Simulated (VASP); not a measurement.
# SrNb (Pmma) in VASP: single point with PBE

Aim: the single point of SrNb with PBE.

Program: VASP 6.6.1. These are calculated values, not measurements. Logs are shortened: lines on timing, memory, paths and dates and some standing lists are left out, and cuts for length are marked.

## 1. The cell of the first run

The structure is orthorhombic, space group Pmma (No. 51). The conventional cell has a = 4.609 Å, b = 3.406 Å, c = 8.236 Å, α = 90.00°, β = 90.00°, γ = 90.00°. Within 4.4 Å of Sr (site symmetry mm2) lie 6 Nb at 3.37 to 3.54 Å and 4 Sr at 3.41 to 3.98 Å. Within 3.2 Å of Nb (site symmetry mm2) lie 2 Nb at 2.45 Å.

The cell was generated, and may not be a known phase.

## 2. Single point, PBE

Contents of INCAR:

```
PREC     = Accurate       # precision mode
ENCUT    = 500            # plane-wave cutoff, eV
EDIFF    = 1E-6           # SCF threshold, eV
ISMEAR   = 0              # smearing method
SIGMA    = 0.1            # smearing width, eV
LREAL    = False          # projectors in reciprocal space
LASPH    = True           # aspherical terms in the spheres
NELM     = 120            # most SCF steps
ALGO     = Normal         # electronic algorithm
ISIF     = 2              # what is computed and relaxed
LWAVE    = False          # write WAVECAR
LCHARG   = False          # write CHGCAR
GGA      = PE             # functional
NBANDS   = 31             # bands
GGA_COMPAT= False
```

Contents of KPOINTS:

```
Automatic mesh
0
Gamma
  4 6 2
```

Contents of POSCAR:

```
SrNb
1.0
    4.6087447593      0.0000000000      0.0000000000
    0.0000000000      3.4055179048      0.0000000000
    0.0000000000      0.0000000000      8.2363642773
Sr Nb
2 2
Direct
    0.7500000000      0.0000000000      0.6973420712
    0.2500000000      0.0000000000      0.3026579288
    0.2500000000      0.5000000000      0.9498884585
    0.7500000000      0.5000000000      0.0501115415
```

Potentials or basis: VASP PAW PBE potentials, release 64 (Sr_sv, Nb_sv).

Command:

```
$ cat potpaw_PBE.64/Sr_sv/POTCAR potpaw_PBE.64/Nb_sv/POTCAR > POTCAR
$ mpirun -np 1 vasp_std > vasp.out
```

OUTCAR:

```text
PREC = Accurate
   ENCUT = 500
   EDIFF = 1E-6
   ISMEAR = 0
   LREAL = False
   LASPH = True
   NELM = 120
   ISIF = 2
   GGA = PE

 ion  position               nearest neighbor table
   1  0.750  0.000  0.697-   4 3.37   4 3.37   3 3.54   3 3.54   3 3.54   3 3.54   2 3.98   2 3.98

   2  0.250  0.000  0.303-   3 3.37   3 3.37   4 3.54   4 3.54   4 3.54   4 3.54   1 3.98   1 3.98

   3  0.250  0.500  0.950-   4 2.45   4 2.45   2 3.37   2 3.37   1 3.54   1 3.54   1 3.54   1 3.54

   4  0.750  0.500  0.050-   3 2.45   3 2.45   1 3.37   1 3.37   2 3.54   2 3.54   2 3.54   2 3.54

  LATTYP: Found a simple orthorhombic cell.
 ALAT       =     3.4055179048
 B/A-ratio  =     1.3533168488
 C/A-ratio  =     2.4185350092

  Lattice vectors:

 A1 = (   0.0000000000,  -3.4055179048,   0.0000000000)
 A2 = (   4.6087447593,   0.0000000000,   0.0000000000)
 A3 = (   0.0000000000,   0.0000000000,   8.2363642773)

Analysis of symmetry for initial positions (statically):
=====================================================================
 Subroutine PRICEL returns:
 Original cell was already a primitive cell.

 Routine SETGRP: Setting up the symmetry group for a
 simple orthorhombic supercell.

 Subroutine GETGRP returns: Found  8 space group operations
 (whereof  4 operations were pure point group operations)
 out of a pool of  8 trial point group operations.

The static configuration has the point symmetry C_2h.
 The point group associated with its full space group is D_2h.

Analysis of symmetry for dynamics (positions and initial velocities):
=====================================================================
 Subroutine PRICEL returns:
 Original cell was already a primitive cell.

 Routine SETGRP: Setting up the symmetry group for a
 simple orthorhombic supercell.

 Subroutine GETGRP returns: Found  8 space group operations
 (whereof  4 operations were pure point group operations)
 out of a pool of  8 trial point group operations.

The dynamic configuration has the point symmetry C_2h.
 The point group associated with its full space group is D_2h.

 Subroutine INISYM returns: Found  8 space group operations
 (whereof  4 operations are pure point group operations),
 and found     1 'primitive' translations

----------------------------------------------------------------------------------------

                                     Primitive cell

  volume of cell :     129.2711

  direct lattice vectors                    reciprocal lattice vectors
[... 90 lines left out ...]
   EDIFF  = 0.1E-05   stopping-criterion for ELM
   LREAL  =      F    real-space projection
   EDIFFG = 0.1E-04   stopping-criterion for IOM
   NSW    =      0    number of steps for IOM
   IBRION =     -1    ionic relax: 0-MD 1-quasi-New 2-CG
   NFREE  =      0    steps in history (QN), initial steepest desc. (CG)
   ISIF   =      2    stress and relaxation
   ISYM   =      2    0-nonsym 1-usesym 2-fastsym
   POTIM  = 0.5000    time-step for ionic-motion
   TEBEG  =    0.0;   TEEND  =   0.0 temperature during run
   PSTRESS=    0.0 pullay stress
   NELECT =      46.0000    total number of electrons
   NUPDOWN=      -1.0000    fix difference up-down
   EMIN   =  10.00;   EMAX   =-10.00  energy-range for DOS
   EFERMI =   0.00;   METHOD = LEGACY
   ISMEAR =     0;   SIGMA  =   0.10  broadening in eV -4-tet -1-fermi 0-gaus
   EFERMI_NEDOS =   21; number of points for ismear=-14 and -15
   IALGO  =     38    algorithm
   IMIX   =      4    mixing-type and parameters
     AMIX     =   0.40;   BMIX     =  1.00
     AMIX_MAG =   1.60;   BMIX_MAG =  1.00
  volume/ion in A,a.u.               =      32.32       218.09
  Fermi-wavevector in a.u.,A,eV,Ry     =   1.160095  2.192262 18.311006  1.345821
  Thomas-Fermi vector in A             =   2.296681
   LORBIT       =      0    0 simple, 1 ext, 2 COOP (PROOUT), +10 PAW based schemes
   GGA     = PE    functional components
   LHFCALC =     F    Hartree Fock is set to
   AEXX    =    0.0000 exact exchange contribution
   IVDW    =     0    specifies the selected vdW correction
   LEPSILON=     F    determine dielectric tensor
   LRPA    =     F    only Hartree local field effects (RPA)
 non-spin polarized calculation
 Gauss-broadening in eV      SIGMA  =   0.10
  energy-cutoff  :      500.00
  volume of cell :      129.27
 maximum number of plane-waves:      3300
 NGX is ok and might be reduce to    36

 number of electron      45.9999996 magnetization

 Free energy of the ion-electron system (eV)
  ---------------------------------------------------
  ext. energy  EPLUGINS =         0.00000000
  ---------------------------------------------------
  free energy    TOTEN  =       -20.69794243 eV

  energy without entropy =      -20.65067016  energy(sigma->0) =      -20.67430629

 E-fermi :   4.3612     XC(G=0):  -9.1849

 val. band max:        4.3568049458   @ k =   0.2500   0.0000   0.0000
 cond. band min:       4.3630610293   @ k =   0.5000   0.1667   0.5000
 fundamental gap:      0.0062560835
 Fermi energy:         4.3611947028

 k-point     1 :       0.0000    0.0000    0.0000
  band No.  band energies     occupation
      1     -50.4677      2.00000
      2     -49.9490      2.00000
      3     -31.2592      2.00000
      4     -31.2476      2.00000
      5     -27.6479      2.00000
      6     -26.3956      2.00000
[... 805 lines left out ...]
     30       6.7983      0.00000
     31       8.5453      0.00000

------------------------ aborting loop because EDIFF is reached ----------------------------------------

  FORCE on cell =-STRESS in cart. coord.  units (eV):
  Direction    XX          YY          ZZ          XY          YZ          ZX
  --------------------------------------------------------------------------------------
  -------------------------------------------------------------------------------------
  Total        0.9882231      0.0306771      1.4871219      0.0000000      0.0000000      0.0000000
  in kB       12.2479726      0.3802104     18.4312922      0.0000000      0.0000000      0.0000000
  external PRESSURE =      10.3531584 kB  Pullay stress =       0.0000000 kB

 VOLUME and BASIS-vectors are now :
 -----------------------------------------------------------------------------
  energy-cutoff  :      500.00
  volume of cell :      129.27
      direct lattice vectors                 reciprocal lattice vectors
     4.608744759  0.000000000  0.000000000     0.216978820  0.000000000  0.000000000
     0.000000000  3.405517905  0.000000000     0.000000000  0.293641093  0.000000000
     0.000000000  0.000000000  8.236364277     0.000000000  0.000000000  0.121412794

 POSITION                                       TOTAL-FORCE (eV/Angst)
 -----------------------------------------------------------------------------------
      3.45656      0.00000      5.74356         0.000000     -0.000000     -0.042512
      1.15219      0.00000      2.49280        -0.000000     -0.000000      0.042512
      1.15219      1.70276      7.82363         0.000000      0.000000     -0.631510
      3.45656      1.70276      0.41274        -0.000000     -0.000000      0.631510
 -----------------------------------------------------------------------------------
    total drift:                                0.000000     -0.000000      0.000000

  FREE ENERGIE OF THE ION-ELECTRON SYSTEM (eV)
  ---------------------------------------------------
  free  energy   TOTEN  =       -20.6979424282 eV

  energy  without entropy=      -20.6506701599  energy(sigma->0) =      -20.67430629
```

stdout:

```text
POSCAR found type information on POSCAR SrNb
 POSCAR found :  2 types and       4 ions
 scaLAPACK will be used
 LDA part: xc-table for (Slater+PW92), standard interpolation
 POSCAR, INCAR and KPOINTS ok, starting setup
 FFT: planning ... GRIDC
 FFT: planning ... GRID_SOFT
 FFT: planning ... GRID
 WAVECAR not read
 entering main loop
```

Wall time 2 min (1 thread of Intel Xeon 8481C, shared host); peak memory 0.28 GiB.

Results:

- Free energy: -20.6979 eV
- Pressure: 1.0 GPa
- Largest force: 0.632 eV/Å
- Band gap on the k mesh: zero (bands 23 and 24 overlap by 0.54 eV)

Forces in eV/Å, atoms in the order of the input:
```
Sr   0.000  0.000 -0.043
Sr   0.000  0.000  0.043
Nb   0.000  0.000 -0.632
Nb   0.000  0.000  0.632
```

Levels at points of the mesh, in eV from the Fermi level:
```
           k point  band 21  band 22  band 23  band 24  band 25  band 26
(0.00, 0.00, 0.00)    -0.94    -0.85    -0.69     0.44     0.76     1.07
(0.50, 0.00, 0.00)    -0.65    -0.65     0.31     0.31     0.66     0.66
(0.00, 0.50, 0.00)    -0.69    -0.39    -0.26     0.08     0.19     1.03
(0.50, 0.50, 0.00)    -0.69    -0.69    -0.02    -0.02     0.72     0.72
(0.00, 0.00, 0.50)    -0.88    -0.76    -0.69     0.16     1.06     1.09
(0.50, 0.00, 0.50)    -0.72    -0.72    -0.23    -0.23     0.31     0.31
(0.00, 0.50, 0.50)    -0.74    -0.54    -0.04     0.08     0.79     1.25
(0.50, 0.50, 0.50)    -0.93    -0.93    -0.02    -0.02     1.69     1.69
```

Caveat: the k points lie up to 0.38 Å⁻¹ apart, too coarse for converged energies and pressures of a metal.
